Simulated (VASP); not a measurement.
Runs of VASP 6.6.1 on CsPbBr3. The structure is that of space group Pm-3m (No. 221), or close to it. The cells are those of the table. 

```tsv
cell	gap on the mesh (eV)	pressure (GPa)
a = 5.870 Å, 5 atoms	3.99	1.1
a = 5.794, b = 5.794, c = 6.026 Å, 5 atoms	(b)	1.2
a = 5.910, b = 5.910, c = 5.791 Å, 5 atoms	3.92	1.2
a = 5.950, b = 5.950, c = 5.712 Å, 5 atoms	(a)	1.2
```

Alike in all rows: task single point; level PBE; potentials or basis VASP PAW PBE potentials, release 64 (Cs_sv, Pb_d, Br); no spin polarisation; k mesh 3 × 3 × 3; cutoff (eV) 500; smearing gaussian 0.05 eV.

Question: Fill in the values left out.

Answer: (a) 3.85; (b) 3.77.

Caveats: spin-orbit coupling is left out, which moves the levels of the heavy elements; an odd mesh through Γ misses points on the zone boundary, where band edges can lie (at least some runs).

A k mesh can miss the band edges, and the runs leave out spin-orbit coupling on Br, Cs, Pb.

Cost: 4 timed runs behind this (PBE single point; inputs of 5 atoms) took 26 to 36 s of wall time each, on one MPI rank of Intel Xeon Platinum 8375C (Ice Lake). Launch command: `mpirun -np 1 vasp_std > vasp.out`. The hosts were shared with other jobs.
